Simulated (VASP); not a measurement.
# Co (P6_3/mmc) in VASP: further runs, part 2 of 2

VASP 6.6.1. Earlier steps stand in the parts before.

## Step 3: Electric field gradients, PBEsol, collinear spin, ferromagnetic start (11.35 Å³/atom)

This run uses another cell than the first one, of 11.35 Å³/atom.

INCAR reads:

```
SYSTEM = Co
ALGO = Normal
EDIFF = 1E-8
ENCUT = 520
GGA = PS
ISIF = 2
ISMEAR = -1
ISPIN = 2
LASPH = .TRUE.
LCHARG = .FALSE.
LEFG = .TRUE.
LMAXMIX = 4
LORBIT = 11
LREAL = .FALSE.
LWAVE = .FALSE.
MAGMOM = 2 2
NBANDS = 20
NELM = 150
PREC = Accurate
SIGMA = 0.05
```

KPOINTS reads:

```
k-points
0
G
  19 19 10
  0 0 0
```

POSCAR reads:

```
Co
1.0
    2.5273697045      0.0000000000      0.0000000000
   -1.2636848523      2.1887663689      0.0000000000
    0.0000000000      0.0000000000      4.1045914620
Co
2
Direct
    0.3333333333      0.6666666667      0.2500000000
    0.6666666667      0.3333333333      0.7500000000
```

Potentials or basis: VASP PAW PBE potentials, release 64 (Co).

Started as:

```
cat potpaw_PBE.64/Co/POTCAR > POTCAR
mpirun -np 1 vasp_std > vasp.out
```

OUTCAR:

```text
SYSTEM = Co
   EDIFF = 1E-8
   ENCUT = 520
   GGA = PS
   ISIF = 2
   ISMEAR = -1
   ISPIN = 2
   LASPH = .TRUE.
   LORBIT = 11
   LREAL = .FALSE.
   NELM = 150
   PREC = Accurate

 ion  position               nearest neighbor table
   1  0.333  0.667  0.250-   2 2.52   2 2.52   2 2.52   2 2.52   2 2.52   2 2.52
   2  0.667  0.333  0.750-   1 2.52   1 2.52   1 2.52   1 2.52   1 2.52   1 2.52

  LATTYP: Found a hexagonal cell.
 ALAT       =     2.5273697045
 C/A-ratio  =     1.6240566051

  Lattice vectors:

 A1 = (   2.5273697045,   0.0000000000,   0.0000000000)
 A2 = (  -1.2636848523,   2.1887663689,   0.0000000000)
 A3 = (   0.0000000000,   0.0000000000,   4.1045914620)

Analysis of symmetry for initial positions (statically):
=====================================================================
 Subroutine PRICEL returns:
 Original cell was already a primitive cell.

 Routine SETGRP: Setting up the symmetry group for a
 hexagonal supercell.

 Subroutine GETGRP returns: Found 24 space group operations
 (whereof 12 operations were pure point group operations)
 out of a pool of 24 trial point group operations.

The static configuration has the point symmetry D_3d.
 The point group associated with its full space group is D_6h.

Analysis of symmetry for dynamics (positions and initial velocities):
=====================================================================
 Subroutine PRICEL returns:
 Original cell was already a primitive cell.

 Routine SETGRP: Setting up the symmetry group for a
 hexagonal supercell.

 Subroutine GETGRP returns: Found 24 space group operations
 (whereof 12 operations were pure point group operations)
 out of a pool of 24 trial point group operations.

The dynamic configuration has the point symmetry D_3d.
 The point group associated with its full space group is D_6h.

Analysis of structural, dynamic, and magnetic symmetry:
=====================================================================
 Subroutine PRICEL returns:
 Original cell was already a primitive cell.

 Routine SETGRP: Setting up the symmetry group for a
 hexagonal supercell.

 Subroutine GETGRP returns: Found 24 space group operations
 (whereof 12 operations were pure point group operations)
 out of a pool of 24 trial point group operations.

The overall configuration has the point symmetry D_3d.
 The point group associated with its full space group is D_6h.

 Subroutine INISYM returns: Found 24 space group operations
 (whereof 12 operations are pure point group operations),
 and found     1 'primitive' translations

----------------------------------------------------------------------------------------

                                     Primitive cell

  volume of cell :      22.7059

  direct lattice vectors                    reciprocal lattice vectors
     2.527369704  0.000000000  0.000000000     0.395668271  0.228439183  0.000000000
    -1.263684852  2.188766369  0.000000000     0.000000000  0.456878365  0.000000000
     0.000000000  0.000000000  4.104591462     0.000000000  0.000000000  0.243629606

  length of vectors
     2.527369704  2.527369705  4.104591462     0.456878365  0.456878365  0.243629606

  position of ions in fractional coordinates (direct lattice)
     0.333333333  0.666666667  0.250000000
     0.666666667  0.333333333  0.750000000

[... 113 lines left out ...]

 number of electron      18.0000003 magnetization       3.2834884

 Free energy of the ion-electron system (eV)
  ---------------------------------------------------
  ext. energy  EPLUGINS =         0.00000000
  ---------------------------------------------------
  free energy    TOTEN  =       -15.35231632 eV

  energy without entropy =      -15.33667442  energy(sigma->0) =      -15.34449537

 E-fermi :   9.4481     XC(G=0): -13.3124

 val. band max:        9.4452247408   @ k =   0.1053   0.1053   0.0000
 cond. band min:       9.4481599400   @ k =   0.3684   0.0526   0.4000
 fundamental gap:      0.0029351992
 Fermi energy:         9.4480733605

 spin component 1

 k-point     1 :       0.0000    0.0000    0.0000
  band No.  band energies     occupation
      1       0.7396      1.00000
      2       4.4977      1.00000
      3       6.8833      1.00000
      4       6.9275      1.00000
      5       6.9275      1.00000
      6       7.2131      1.00000
[... 541 lines left out ...]
     19      31.9055      0.00000
     20      33.5424      0.00000

 [... further k-points ...]

 spin component 2

 k-point     1 :       0.0000    0.0000    0.0000
  band No.  band energies     occupation
      1       0.7883      1.00000
      2       5.4666      1.00000
      3       8.5247      1.00000
      4       8.5793      1.00000
      5       8.5793      1.00000
      6       8.9160      0.99998
[... 541 lines left out ...]
     19      32.2603      0.00000
     20      33.9203      0.00000

 [... further k-points ...]

------------------------ aborting loop because EDIFF is reached ----------------------------------------

  FORCE on cell =-STRESS in cart. coord.  units (eV):
  Direction    XX          YY          ZZ          XY          YZ          ZX
  --------------------------------------------------------------------------------------
  -------------------------------------------------------------------------------------
  Total       -2.5059055     -2.5059055     -2.7023396      0.0000000     -0.0000000     -0.0000000
  in kB     -176.8223506   -176.8223506   -190.6831838      0.0000000     -0.0000000     -0.0000000
  external PRESSURE =    -181.4426283 kB  Pullay stress =       0.0000000 kB

 VOLUME and BASIS-vectors are now :
 -----------------------------------------------------------------------------
  energy-cutoff  :      520.00
  volume of cell :       22.71
      direct lattice vectors                 reciprocal lattice vectors
     2.527369704  0.000000000  0.000000000     0.395668271  0.228439183  0.000000000
    -1.263684852  2.188766369  0.000000000     0.000000000  0.456878365  0.000000000
     0.000000000  0.000000000  4.104591462     0.000000000  0.000000000  0.243629606

 POSITION                                       TOTAL-FORCE (eV/Angst)
 -----------------------------------------------------------------------------------
     -0.00000      1.45918      1.02615        -0.000000      0.000000      0.000000
      1.26368      0.72959      3.07844         0.000000     -0.000000      0.000000
 -----------------------------------------------------------------------------------
    total drift:                                0.000000     -0.000000     -0.000000

  FREE ENERGIE OF THE ION-ELECTRON SYSTEM (eV)
  ---------------------------------------------------
  free  energy   TOTEN  =       -15.3523163162 eV

  energy  without entropy=      -15.3366744186  energy(sigma->0) =      -15.34449537

 Electric field gradients (V/A^2)
---------------------------------------------------------------------
 ion       V_xx      V_yy      V_zz      V_xy      V_xz      V_yz
---------------------------------------------------------------------
   1       0.984     0.984    -1.968     0.000     0.000    -0.000
   2       0.984     0.984    -1.968     0.000    -0.000     0.000
---------------------------------------------------------------------

 Electric field gradients after diagonalization (V/A^2)
 (convention: |V_zz| > |V_xx| > |V_yy|)
----------------------------------------------------------------------
 ion       V_xx      V_yy      V_zz     asymmetry (V_yy - V_xx)/ V_zz
----------------------------------------------------------------------
   1       0.984     0.984    -1.968       0.000
   2       0.984     0.984    -1.968       0.000
----------------------------------------------------------------------

           NMR quadrupolar parameters

 Cq : quadrupolar parameter    Cq=e*Q*V_zz/h
 eta: asymmetry parameters     (V_yy - V_xx)/ V_zz
 Q  : nuclear electric quadrupole moment in mb (millibarn)
----------------------------------------------------------------------
 ion       Cq(MHz)       eta       Q (mb)
----------------------------------------------------------------------
   1      -0.005       0.000       1.000
   2      -0.005       0.000       1.000
----------------------------------------------------------------------

 total charge

# of ion       s       p       d       tot
------------------------------------------
    1        0.471   0.487   7.228   8.186
    2        0.471   0.487   7.228   8.186
--------------------------------------------------
tot          0.942   0.973  14.457  16.371

 magnetization (x)

# of ion       s       p       d       tot
------------------------------------------
    1       -0.014  -0.050   1.730   1.665
    2       -0.014  -0.050   1.730   1.665
--------------------------------------------------
tot         -0.028  -0.101   3.460   3.331
```

OSZICAR:

```text
N       E                     dE             d eps       ncg     rms          rms(c)
DAV:   1     0.838296883813E+02    0.83830E+02   -0.82685E+03 20148   0.122E+03
DAV:   2    -0.133435162697E+02   -0.97173E+02   -0.87373E+02 19432   0.215E+02
DAV:   3    -0.178265787779E+02   -0.44831E+01   -0.42879E+01 21856   0.561E+01
DAV:   4    -0.178939692306E+02   -0.67390E-01   -0.67342E-01 23584   0.602E+00
DAV:   5    -0.178959669187E+02   -0.19977E-02   -0.19976E-02 22284   0.993E-01    0.152E+01
DAV:   6    -0.159561547418E+02    0.19398E+01   -0.95433E+00 21700   0.624E+01    0.784E+00
DAV:   7    -0.153886941067E+02    0.56746E+00   -0.16085E+00 21996   0.234E+01    0.377E+00
DAV:   8    -0.153692656033E+02    0.19429E-01   -0.16574E-02 25692   0.114E+00    0.154E+00
DAV:   9    -0.153536526977E+02    0.15613E-01   -0.29539E-03 31532   0.944E-01    0.468E-01
DAV:  10    -0.153525806560E+02    0.10720E-02   -0.43735E-04 25028   0.242E-01    0.178E-01
DAV:  11    -0.153523282299E+02    0.25243E-03   -0.10021E-04 28532   0.152E-01    0.333E-02
DAV:  12    -0.153523201801E+02    0.80498E-05   -0.66885E-06 22020   0.230E-02    0.202E-02
DAV:  13    -0.153523165168E+02    0.36633E-05   -0.21172E-06 29896   0.158E-02    0.903E-03
DAV:  14    -0.153523164248E+02    0.91994E-07   -0.28120E-07 21452   0.404E-03    0.183E-03
DAV:  15    -0.153523162656E+02    0.15921E-06   -0.12859E-08 17892   0.134E-03    0.925E-04
DAV:  16    -0.153523162880E+02   -0.22396E-07   -0.22481E-09 10228   0.515E-04    0.452E-04
DAV:  17    -0.153523163125E+02   -0.24485E-07   -0.52491E-10  9996   0.236E-04    0.712E-05
DAV:  18    -0.153523163162E+02   -0.37014E-08   -0.12681E-10  9916   0.969E-05
   1 F= -.15352316E+02 E0= -.15344495E+02  d E =-.156419E-01  mag=     3.2835
```

stdout:

```text
POSCAR found type information on POSCAR Co
 POSCAR found :  1 types and       2 ions
 scaLAPACK will be used
 -----------------------------------------------------------------------------
|                                                                             |
|                                                                             |
|     You enforced a specific xc type in the INCAR file but a different       |
|     I HOPE YOU KNOW WHAT YOU ARE DOING!                                     |
|                                                                             |
 -----------------------------------------------------------------------------

 LDA part: xc-table for (Slater+PW92), standard interpolation
 POSCAR, INCAR and KPOINTS ok, starting setup
 FFT: planning ... GRIDC
 FFT: planning ... GRID_SOFT
 FFT: planning ... GRID
 WAVECAR not read
 entering main loop
ion   1

ion   2
```

Run time: 94 s. Hardware: 1 thread of Intel Xeon 6975P-C (Granite Rapids), shared host; peak memory 0.26 GiB.

What came out:

* Free energy: -15.3523 eV
* Pressure: -18.1 GPa
* Net moment: 3.28 μB per cell
* Site moments: Co +1.67 μB
* Largest electric field gradient by atom: Co -2.0 V/Å²
* Valence electrons inside the program's atomic spheres: Co 8.19

Levels at points of the mesh, in eV from the Fermi level:
Spin up:
```tsv
k point	band 8	band 9	band 10	band 11	band 12	band 13	band 14	band 15
(0.00, 0.00, 0.00)	-1.90	-1.90	-0.88	-0.88	-0.15	5.87	21.59	23.73
(0.00, 0.00, 0.50)	-2.58	-1.17	-1.17	-1.17	-1.17	14.35	14.35	22.28
```
Spin down:
```tsv
k point	band 5	band 6	band 7	band 8	band 9	band 10
(0.00, 0.00, 0.00)	-0.87	-0.53	-0.53	-0.16	-0.12	-0.12
(0.00, 0.00, 0.50)	-0.93	-0.93	-0.93	-0.93	0.69	0.69
```

Electric field gradients, principal values (V/Å²):
| atom | least | middle | greatest (by size) |
| --- | --- | --- | --- |
| 1 Co | 0.984 | 0.984 | -1.968 |
| 2 Co | 0.984 | 0.984 | -1.968 |

Caveat: the cell stands under tension; without QUAD_EFG the Cq values of the log hold for a quadrupole moment of 1 mb, not for the nuclei; the PAW data sets were made with another functional, which shifts forces and pressure a little.

## Step 4: Electric field gradients, PBEsol, collinear spin, ferromagnetic start (11.69 Å³/atom)

This run uses another cell than the first one, of 11.69 Å³/atom.

INCAR reads:

```
PREC = Accurate
ENCUT = 520
EDIFF = 1E-8
ISMEAR = -1
SIGMA = 0.05
LREAL = False
LASPH = True
NELM = 150
ALGO = Normal
ISIF = 2
LWAVE = False
LCHARG = False
ISPIN = 2
MAGMOM = 2 2
LORBIT = 11
LMAXMIX = 4
GGA = PS
LEFG = True
NBANDS = 20
```

KPOINTS reads:

```
regular mesh
0
Gamma
  19 19 10
```

POSCAR reads:

```
Co
1.0
    2.5521494191      0.0000000000      0.0000000000
   -1.2760747095      2.2102262312      0.0000000000
    0.0000000000      0.0000000000      4.1448351210
Co
2
Direct
    0.3333333333      0.6666666667      0.2500000000
    0.6666666667      0.3333333333      0.7500000000
```

Potentials or basis: VASP PAW PBE potentials, release 64 (Co).

Started as:

```
cat potpaw_PBE.64/Co/POTCAR > POTCAR
mpirun -np 1 vasp_std > vasp.out
```

OUTCAR:

```text
PREC = Accurate
   ENCUT = 520
   EDIFF = 1E-8
   ISMEAR = -1
   LREAL = False
   LASPH = True
   NELM = 150
   ISIF = 2
   ISPIN = 2
   LORBIT = 11
   GGA = PS

 ion  position               nearest neighbor table
   1  0.333  0.667  0.250-   2 2.54   2 2.54   2 2.54   2 2.54   2 2.54   2 2.54
   2  0.667  0.333  0.750-   1 2.54   1 2.54   1 2.54   1 2.54   1 2.54   1 2.54

  LATTYP: Found a hexagonal cell.
 ALAT       =     2.5521494191
 C/A-ratio  =     1.6240566050

  Lattice vectors:

 A1 = (   2.5521494191,   0.0000000000,   0.0000000000)
[... 1351 lines left out ...]
---------------------------------------------------------------------

 Electric field gradients after diagonalization (V/A^2)
 (convention: |V_zz| > |V_xx| > |V_yy|)
----------------------------------------------------------------------
 ion       V_xx      V_yy      V_zz     asymmetry (V_yy - V_xx)/ V_zz
----------------------------------------------------------------------
   1       1.053     1.049    -2.102       0.002
   2       1.053     1.049    -2.102       0.002
----------------------------------------------------------------------

           NMR quadrupolar parameters

 Cq : quadrupolar parameter    Cq=e*Q*V_zz/h
 eta: asymmetry parameters     (V_yy - V_xx)/ V_zz
 Q  : nuclear electric quadrupole moment in mb (millibarn)
----------------------------------------------------------------------
 ion       Cq(MHz)       eta       Q (mb)
----------------------------------------------------------------------
   1      -0.005       0.002       1.000
   2      -0.005       0.002       1.000
----------------------------------------------------------------------

 total charge

# of ion       s       p       d       tot
------------------------------------------
    1        0.460   0.463   7.211   8.135
    2        0.460   0.463   7.211   8.135
--------------------------------------------------
tot          0.920   0.927  14.423  16.269

 magnetization (x)

# of ion       s       p       d       tot
------------------------------------------
    1       -0.014  -0.050   1.757   1.694
    2       -0.014  -0.050   1.757   1.694
--------------------------------------------------
tot         -0.027  -0.099   3.513   3.387
```

OSZICAR:

```text
N       E                     dE             d eps       ncg     rms          rms(c)
DAV:   1     0.845970331654E+02    0.84597E+02   -0.82572E+03 19920   0.121E+03
DAV:   2    -0.133503667622E+02   -0.97947E+02   -0.88103E+02 19436   0.215E+02
DAV:   3    -0.177575700686E+02   -0.44072E+01   -0.42190E+01 21884   0.556E+01
DAV:   4    -0.178244337440E+02   -0.66864E-01   -0.66810E-01 23356   0.600E+00
DAV:   5    -0.178263802037E+02   -0.19465E-02   -0.19463E-02 22284   0.969E-01    0.149E+01
DAV:   6    -0.159351697640E+02    0.18912E+01   -0.10080E+01 21540   0.633E+01    0.829E+00
DAV:   7    -0.153009803011E+02    0.63419E+00   -0.17522E+00 21800   0.242E+01    0.373E+00
DAV:   8    -0.152838444434E+02    0.17136E-01   -0.17246E-02 25444   0.112E+00    0.147E+00
DAV:   9    -0.152686340763E+02    0.15210E-01   -0.30276E-03 30992   0.932E-01    0.463E-01
DAV:  10    -0.152675159748E+02    0.11181E-02   -0.43452E-04 24984   0.242E-01    0.185E-01
DAV:  11    -0.152672105324E+02    0.30544E-03   -0.12088E-04 28184   0.165E-01    0.359E-02
DAV:  12    -0.152672024217E+02    0.81106E-05   -0.75638E-06 22264   0.245E-02    0.217E-02
DAV:  13    -0.152671986517E+02    0.37700E-05   -0.21301E-06 30228   0.154E-02    0.954E-03
DAV:  14    -0.152671986157E+02    0.36051E-07   -0.31172E-07 21692   0.418E-03    0.190E-03
DAV:  15    -0.152671984890E+02    0.12668E-06   -0.17327E-08 20104   0.138E-03    0.860E-04
DAV:  16    -0.152671985104E+02   -0.21385E-07   -0.15040E-09 10216   0.434E-04    0.432E-04
DAV:  17    -0.152671985318E+02   -0.21377E-07   -0.40917E-10  9960   0.195E-04    0.933E-05
DAV:  18    -0.152671985349E+02   -0.31339E-08   -0.99932E-11  9864   0.804E-05
   1 F= -.15267199E+02 E0= -.15259154E+02  d E =-.160888E-01  mag=     3.3292
```

stdout:

```text
POSCAR found type information on POSCAR Co
 POSCAR found :  1 types and       2 ions
 scaLAPACK will be used
 -----------------------------------------------------------------------------
|                                                                             |
|                                                                             |
|     You enforced a specific xc type in the INCAR file but a different       |
|     I HOPE YOU KNOW WHAT YOU ARE DOING!                                     |
|                                                                             |
 -----------------------------------------------------------------------------

 LDA part: xc-table for (Slater+PW92), standard interpolation
 POSCAR, INCAR and KPOINTS ok, starting setup
 FFT: planning ... GRIDC
 FFT: planning ... GRID_SOFT
 FFT: planning ... GRID
 WAVECAR not read
 entering main loop
ion   1

ion   2
```

Run time: 98 s. Hardware: 1 thread of Intel Xeon 6975P-C (Granite Rapids), shared host; peak memory 0.26 GiB.

Results:

```yaml
Free_energy: -15.2672 eV
Pressure: -22.2 GPa
Net_moment: 3.33 μB per cell
Site_moments: Co +1.69 μB
Largest_electric_field_gradient_by_atom: Co -2.1 V/Å²
Valence_electrons_inside_the_program's_atomic_spheres: Co 8.13
```

Stress tensor (GPa, compression positive):
```
-21.83   0.00   0.00
  0.00 -21.83   0.00
  0.00   0.00 -22.88
```

Electric field gradients, principal values (V/Å²):
| atom | least | middle | greatest (by size) |
| --- | --- | --- | --- |
| 1 Co | 1.049 | 1.053 | -2.102 |
| 2 Co | 1.049 | 1.053 | -2.102 |

Caveat: the cell stands under tension; without QUAD_EFG the Cq values of the log hold for a quadrupole moment of 1 mb, not for the nuclei; the PAW data sets were made with another functional, which shifts forces and pressure a little.

## Step 5: Summary

```csv
cell,gap on the mesh (eV),pressure (GPa),moment (μB)
"a = 2.511, b = 2.511, c = 4.077 Å, angles 90.0, 90.0, 120.0°, 2 atoms",none,-15.0,3.25
"a = 2.527, b = 2.527, c = 4.105 Å, angles 90.0, 90.0, 120.0°, 2 atoms",none,-18.1,3.28
"a = 2.552, b = 2.552, c = 4.145 Å, angles 90.0, 90.0, 120.0°, 2 atoms",none,-22.2,3.33
```

Alike in all rows: task electric field gradients; level PBEsol; potentials or basis VASP PAW PBE potentials, release 64 (Co); spin collinear, ferromagnetic start; k mesh 19 × 19 × 10; cutoff (eV) 520; smearing fermi-dirac 0.05 eV.

Caveats: the cell stands under tension; the PAW data sets were made with another functional, which shifts forces and pressure a little.

Total energies depend on the potentials used, so only differences within one code and one set of settings carry meaning.
